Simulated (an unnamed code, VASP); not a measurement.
## Two plane-wave programs on Ga4Sb3P

```xyz
8
Lattice="5.9613 0.0000 0.0000 0.0000 5.9613 0.0000 0.0000 0.0000 5.9613" Properties=species:S:1:pos:R:3 pbc="T T T"
P     0.0000    0.0000    0.0000
Ga    4.5528    4.5528    4.5528
Ga    1.4086    1.4086    4.5528
Ga    1.4086    4.5528    1.4086
Ga    4.5528    1.4086    1.4086
Sb    2.9807    2.9807    0.0000
Sb    2.9807    0.0000    2.9807
Sb    0.0000    2.9807    2.9807
```

Alike in both runs: task single point; functional r2SCAN; k mesh 4 × 4 × 4; occupations fermi-dirac, width 0.02 eV; no spin polarisation.

|  | VASP | unnamed code |
| --- | --- | --- |
| version | VASP 6.6.1 | unnamed code |
| potentials or method | VASP PAW PBE potentials, release 64 (P, Ga_d, Sb_d_GW) | plane waves, PAW |
| plane-wave cutoff (eV) | 550 | 500 |
| valence electrons in the cell | 102 | 102 |

|  | VASP | unnamed code | unnamed code less VASP |
| --- | --- | --- | --- |
| pressure (GPa) | 0.0 | 0.0 | 0.00 |
| rms of the force components (eV/Å) | 0.003 | 0.000 | -0.0031 |

VASP's potentials were made for PBE, not for r2SCAN. With one functional, cell and mesh, what is left measures potentials, basis and numerics.

Neither program's run includes spin-orbit coupling.

How long it took:

- unnamed code: 7 s of wall time on 4 threads of an Arm Neoverse V2, started by `dft run input.yaml --threads 4 --pin off --max-ram 6451MiB --backend cpu --events-out ev --progress --plain --runs-dir out`.

Each time is that of a single run on a host shared with other jobs, which can slow it. A run may also have computed things that aren't shown. The unnamed code was a development build.
